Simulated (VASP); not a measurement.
# B2P5 (I4/mmm) in VASP: relaxation of cell and atoms with PBE

Aim: the relaxation of cell and atoms of B2P5 with PBE.

Everything below comes from runs of VASP 6.6.1. Logs are shortened: lines on timing, memory, paths and dates and some standing lists are left out, and cuts for length are marked.

### Step 1. The cell of the first run

It takes space group I4/mmm (No. 139, tetragonal). The conventional cell has a = 6.635 Å, b = 6.635 Å, c = 5.186 Å, α = 90.00°, β = 90.00°, γ = 90.00°. B (site symmetry mmm) has 2 P at 1.67 Å within 2.2 Å. P (site symmetry m2m) has 1 B at 1.67 Å within 2.2 Å. P (site symmetry 4/mmm) has 16 P at 3.07 to 3.72 Å and 4 B at 3.32 Å within 4.0 Å.

The cell was generated, and may not be a known phase.

### Step 2. Relaxation of cell and atoms, PBE

The input, INCAR:

```
PREC = Accurate ; ENCUT = 500
EDIFF = 1E-7 ; ISMEAR = 0
SIGMA = 0.2 ; LREAL = False
LASPH = True ; NELM = 120
ALGO = Normal ; ISIF = 3
LWAVE = False ; LCHARG = False
GGA = PE ; IBRION = 2
NSW = 36 ; EDIFFG = -0.08
GGA_COMPAT = False ; NELMIN = 4
```

The input, KPOINTS:

```
Automatic mesh
0
Gamma
  4 4 4
```

The input, POSCAR:

```
B2P5
1.0
   -3.3173470600      3.3173470600      2.5927623400
    3.3173470600     -3.3173470600      2.5927623400
    3.3173470600      3.3173470600     -2.5927623400
B P
2 5
Direct
    0.5000000000      0.0000000000      0.5000000000
    0.0000000000      0.5000000000      0.5000000000
    0.5000000000      0.7476572300      0.2476572300
    0.5000000000      0.2523427700      0.7523427700
    0.7476572300      0.5000000000      0.2476572300
    0.2523427700      0.5000000000      0.7523427700
    0.0000000000      0.0000000000      0.0000000000
```

Potentials or basis: VASP PAW PBE potentials, release 64 (B, P).

The run is started by

```bash
cat potpaw_PBE.64/B/POTCAR potpaw_PBE.64/P/POTCAR > POTCAR
mpirun -np 1 vasp_std > vasp.out
```

OUTCAR:

```text
PREC = Accurate
   ENCUT = 500
   EDIFF = 1E-7
   ISMEAR = 0
   LREAL = False
   LASPH = True
   NELM = 120
   ISIF = 3
   GGA = PE
   IBRION = 2
   NSW = 36
   EDIFFG = -0.08
   NELMIN = 4

 ion  position               nearest neighbor table
   1  0.500  0.000  0.500-   3 1.67   4 1.67
   2  0.000  0.500  0.500-   5 1.67   6 1.67
   3  0.500  0.748  0.248-   1 1.67   5 2.32   6 2.32
   4  0.500  0.252  0.752-   1 1.67   5 2.32   6 2.32
   5  0.748  0.500  0.248-   2 1.67   3 2.32   4 2.32
   6  0.252  0.500  0.752-   2 1.67   3 2.32   4 2.32
   7  0.000  0.000  0.000-

  LATTYP: Found a body centered tetragonal cell.
 ALAT       =     6.6346941200
 C/A-ratio  =     0.7815770533

  Lattice vectors:

 A1 = (  -3.3173470600,   3.3173470600,   2.5927623400)
 A2 = (   3.3173470600,  -3.3173470600,   2.5927623400)
 A3 = (   3.3173470600,   3.3173470600,  -2.5927623400)

Analysis of symmetry for initial positions (statically):
=====================================================================
 Subroutine PRICEL returns:
 Original cell was already a primitive cell.

 Routine SETGRP: Setting up the symmetry group for a
 body centered tetragonal supercell.

 Subroutine GETGRP returns: Found 16 space group operations
 (whereof 16 operations were pure point group operations)
 out of a pool of 16 trial point group operations.

The static configuration has the point symmetry D_4h.

Analysis of symmetry for dynamics (positions and initial velocities):
=====================================================================
 Subroutine PRICEL returns:
 Original cell was already a primitive cell.

 Routine SETGRP: Setting up the symmetry group for a
 body centered tetragonal supercell.

 Subroutine GETGRP returns: Found 16 space group operations
 (whereof 16 operations were pure point group operations)
 out of a pool of 16 trial point group operations.

The dynamic configuration has the point symmetry D_4h.

 Subroutine INISYM returns: Found 16 space group operations
 (whereof 16 operations are pure point group operations),
 and found     1 'primitive' translations

----------------------------------------------------------------------------------------

                                     Primitive cell

  volume of cell :     114.1312

  direct lattice vectors                    reciprocal lattice vectors
    -3.317347060  3.317347060  2.592762340     0.000000000  0.150722849  0.192844517
     3.317347060 -3.317347060  2.592762340     0.150722849  0.000000000  0.192844517
     3.317347060  3.317347060 -2.592762340     0.150722849  0.150722849  0.000000000

  length of vectors
     5.360223837  5.360223837  5.360223837     0.244757808  0.244757808  0.213154297

  position of ions in fractional coordinates (direct lattice)
     0.500000000  0.000000000  0.500000000
     0.000000000  0.500000000  0.500000000
     0.500000000  0.747657230  0.247657230
     0.500000000  0.252342770  0.752342770
     0.747657230  0.500000000  0.247657230
     0.252342770  0.500000000  0.752342770
     0.000000000  0.000000000  0.000000000

  ion indices of the primitive-cell ions
   primitive index   ion index
                 1           1
                 2           2
                 3           3
                 4           4
                 5           5
                 6           6
                 7           7

----------------------------------------------------------------------------------------

 KPOINTS: Automatic mesh

Automatic generation of k-mesh.
 Grid dimensions read from file:
 generate k-points for:    4    4    4

 Generating k-lattice:

  Cartesian coordinates                     Fractional coordinates (reciprocal lattice)
     0.000000000  0.037680712  0.048211129     0.250000000  0.000000000  0.000000000
     0.037680712  0.000000000  0.048211129     0.000000000  0.250000000  0.000000000
     0.037680712  0.037680712  0.000000000     0.000000000  0.000000000  0.250000000

  Length of vectors
     0.061189452  0.061189452  0.053288574

  Shift w.r.t. Gamma in fractional coordinates (k-lattice)
     0.000000000  0.000000000  0.000000000

 Subroutine IBZKPT returns following result:
 ===========================================

 Found     13 irreducible k-points:

 Following reciprocal coordinates:
            Coordinates               Weight
  0.000000  0.000000  0.000000      1.000000
  0.250000  0.000000  0.000000      8.000000
  0.500000  0.000000  0.000000      4.000000
  0.250000  0.250000  0.000000      8.000000
  0.500000  0.250000  0.000000     16.000000
 -0.250000  0.250000  0.000000      4.000000
  0.500000  0.500000  0.000000      2.000000
  0.250000  0.250000  0.250000      2.000000
 -0.250000  0.250000  0.250000      4.000000
  0.500000  0.500000  0.250000      4.000000
 -0.250000  0.500000  0.250000      8.000000
 -0.250000 -0.250000  0.250000      2.000000
  0.500000  0.500000  0.500000      1.000000
   k-points           NKPTS =     13   k-points in BZ     NKDIM =     13   number of bands    NBANDS=     19
   number of dos      NEDOS =    301   number of ions     NIONS =      7
   total plane-waves  NPLWV =  64000
   dimension x,y,z NGX =    40 NGY =   40 NGZ =   40
   dimension x,y,z NGXF=    80 NGYF=   80 NGZF=   80
   ions per type =               2   5
   NGX,Y,Z   is equivalent  to a cutoff of  12.41, 12.41, 12.41 a.u.
   NGXF,Y,Z  is equivalent  to a cutoff of  24.81, 24.81, 24.81 a.u.
 SYSTEM =  unknown system
   PREC   = accura    normal or accurate (medium, high low for compatibility)
   ISTART =      0    job   : 0-new  1-cont  2-samecut
   ICHARG =      2    charge: 1-file 2-atom 10-const
   ISPIN  =      1    spin polarized calculation?
   LNONCOLLINEAR =      F non collinear calculations
   LSORBIT =      F    spin-orbit coupling
   LASPH  =      T    aspherical Exc in radial PAW
   ENCUT  =  500.0 eV  36.75 Ry    6.06 a.u.   9.77  9.77  9.77*2*pi/ulx,y,z
   NELM   =    120;   NELMIN=  4; NELMDL= -5     # of ELM steps
   EDIFF  = 0.1E-06   stopping-criterion for ELM
   LREAL  =      F    real-space projection
   EDIFFG = -.8E-01   stopping-criterion for IOM
   NSW    =     36    number of steps for IOM
   IBRION =      2    ionic relax: 0-MD 1-quasi-New 2-CG
   NFREE  =      1    steps in history (QN), initial steepest desc. (CG)
   ISIF   =      3    stress and relaxation
   ISYM   =      2    0-nonsym 1-usesym 2-fastsym
   POTIM  = 0.5000    time-step for ionic-motion
   TEBEG  =    0.0;   TEEND  =   0.0 temperature during run
   PSTRESS=    0.0 pullay stress
   NELECT =      31.0000    total number of electrons
   NUPDOWN=      -1.0000    fix difference up-down
   EMIN   =  10.00;   EMAX   =-10.00  energy-range for DOS
   EFERMI =   0.00;   METHOD = LEGACY
   ISMEAR =     0;   SIGMA  =   0.20  broadening in eV -4-tet -1-fermi 0-gaus
   EFERMI_NEDOS =   21; number of points for ismear=-14 and -15
   IALGO  =     38    algorithm
   IMIX   =      4    mixing-type and parameters
     AMIX     =   0.40;   BMIX     =  1.00
     AMIX_MAG =   1.60;   BMIX_MAG =  1.00
  volume/ion in A,a.u.               =      16.30       110.03
  Fermi-wavevector in a.u.,A,eV,Ry     =   1.060215  2.003516 15.293704  1.124056
  Thomas-Fermi vector in A             =   2.195588
   LORBIT       =      0    0 simple, 1 ext, 2 COOP (PROOUT), +10 PAW based schemes
   GGA     = PE    functional components
   LHFCALC =     F    Hartree Fock is set to
   AEXX    =    0.0000 exact exchange contribution
   IVDW    =     0    specifies the selected vdW correction
   LEPSILON=     F    determine dielectric tensor
   LRPA    =     F    only Hartree local field effects (RPA)
 conjugate gradient relaxation of ions
 non-spin polarized calculation
 Gauss-broadening in eV      SIGMA  =   0.20
  energy-cutoff  :      500.00
  volume of cell :      114.13
 maximum number of plane-waves:      2914
   NGX = 19   NGY = 19   NGZ = 19

--------------------------------------- Ionic step        1  -------------------------------------------

 number of electron      31.0000001 magnetization

 Free energy of the ion-electron system (eV)
  ---------------------------------------------------
  ext. energy  EPLUGINS =         0.00000000
  ---------------------------------------------------
  free energy    TOTEN  =       -31.27397590 eV

  energy without entropy =      -31.18383397  energy(sigma->0) =      -31.22890494

------------------------ aborting loop because EDIFF is reached ----------------------------------------

  FORCE on cell =-STRESS in cart. coord.  units (eV):
  Direction    XX          YY          ZZ          XY          YZ          ZX
  --------------------------------------------------------------------------------------
  -------------------------------------------------------------------------------------
  Total        6.9235361      6.9235361     -3.5229202      0.0000000      0.0000000      0.0000000
  in kB       97.1927840     97.1927840    -49.4548475      0.0000000      0.0000000      0.0000000
  external PRESSURE =      48.3102402 kB  Pullay stress =       0.0000000 kB
[... 104 lines left out ...]
  FREE ENERGIE OF THE ION-ELECTRON SYSTEM (eV)
  ---------------------------------------------------
  free  energy   TOTEN  =       -32.2711996360 eV

  energy  without entropy=      -32.1920638537  energy(sigma->0) =      -32.23163174

 E-fermi :   5.4461     XC(G=0):  -9.9036

 val. band max:        5.4153837678   @ k =   0.2500   0.0000   0.0000
 cond. band min:       5.5834564973   @ k =   0.2500   0.2500   0.0000
 fundamental gap:      0.1680727296
 Fermi energy:         5.4460756752

 k-point     1 :       0.0000    0.0000    0.0000
  band No.  band energies     occupation
      1      -9.3121      2.00000
      2      -6.3463      2.00000
      3      -6.0343      2.00000
      4      -6.0343      2.00000
      5      -3.8851      2.00000
      6      -0.8841      2.00000
[... 263 lines left out ...]
      6      -2.0577      2.00000
[... 11 lines left out ...]
     18       6.9323      0.00000
     19       7.7801      0.00000

[... ionic steps 4 to 24 ...]

--------------------------------------- Ionic step       25  -------------------------------------------

 number of electron      31.0000007 magnetization

------------------------ aborting loop because EDIFF is reached ----------------------------------------
[... 77 lines left out ...]
--------------------------------------- Ionic step       27  -------------------------------------------

 number of electron      31.0000006 magnetization

 Free energy of the ion-electron system (eV)
  ---------------------------------------------------
  ext. energy  EPLUGINS =         0.00000000
  ---------------------------------------------------
  free energy    TOTEN  =       -34.31882993 eV

  energy without entropy =      -34.26411747  energy(sigma->0) =      -34.29147370

 E-fermi :   6.7297     XC(G=0): -10.3566

 val. band max:        6.6951281584   @ k =   0.5000   0.0000   0.0000
 cond. band min:       6.7847140985   @ k =   0.5000   0.0000   0.0000
 fundamental gap:      0.0895859401
 Fermi energy:         6.7297297091

 k-point     1 :       0.0000    0.0000    0.0000
  band No.  band energies     occupation
      1      -9.0305      2.00000
      2      -5.6546      2.00000
      3      -5.1315      2.00000
      4      -5.1315      2.00000
      5      -2.0627      2.00000
      6      -0.0317      2.00000
[... 309 lines left out ...]
  FREE ENERGIE OF THE ION-ELECTRON SYSTEM (eV)
  ---------------------------------------------------
  free  energy   TOTEN  =       -34.3188299339 eV

  energy  without entropy=      -34.2641174726  energy(sigma->0) =      -34.29147370

 reached required accuracy - stopping structural energy minimisation
```

It took 15 min on 1 thread of Intel Xeon 8481C, shared host; peak memory 0.25 GiB.

Results:

| Quantity | Value |
| --- | --- |
| Free energy | -34.3188 eV |
| Relaxed volume | 15.28 Å³/atom |
| Relaxed cell | a = 6.012 Å, b = 6.012 Å, c = 6.012 Å, α = 94.02°, β = 94.02°, γ = 149.31° |
| Space group after relaxing (to 0.1 Å) | I4/mmm (No. 139) |
| Pressure after relaxing | 0.0 GPa |
| Largest force after relaxing | 0.077 eV/Å |
| Band gap on the k mesh | zero (an odd number of electrons rules out a gap without spin polarisation) |

Forces on the atoms (eV/Å):
```
B    0.000  0.000  0.000
B    0.000  0.000  0.000
P    0.077  0.000  0.000
P   -0.077  0.000  0.000
P    0.000  0.077  0.000
P    0.000 -0.077  0.000
P    0.000  0.000  0.000
```

Final structure:
```
B P
1.0
    -4.09941    4.09941    1.59078
     4.09941   -4.09941    1.59078
     4.09941    4.09941   -1.59078
B P
2 5
Cartesian
  0.0000 4.0994 0.0000
  4.0994 0.0000 0.0000
  1.9080 0.0000 1.5908
  2.1914 4.0994 0.0000
  0.0000 1.9080 1.5908
  4.0994 2.1914 0.0000
  0.0000 0.0000 0.0000
```

Caveat: the k points lie up to 0.53 Å⁻¹ apart in the final cell, too coarse for converged energies and pressures of a metal; an odd number of electrons without spin polarisation forces a metal; a magnetic or distorted state may lie lower; the relaxation stopped at a loose force limit of 0.08 eV/Å, so its end isn't a converged minimum.

The gap in the log of VASP goes by the Fermi energy; the results here count the filled bands.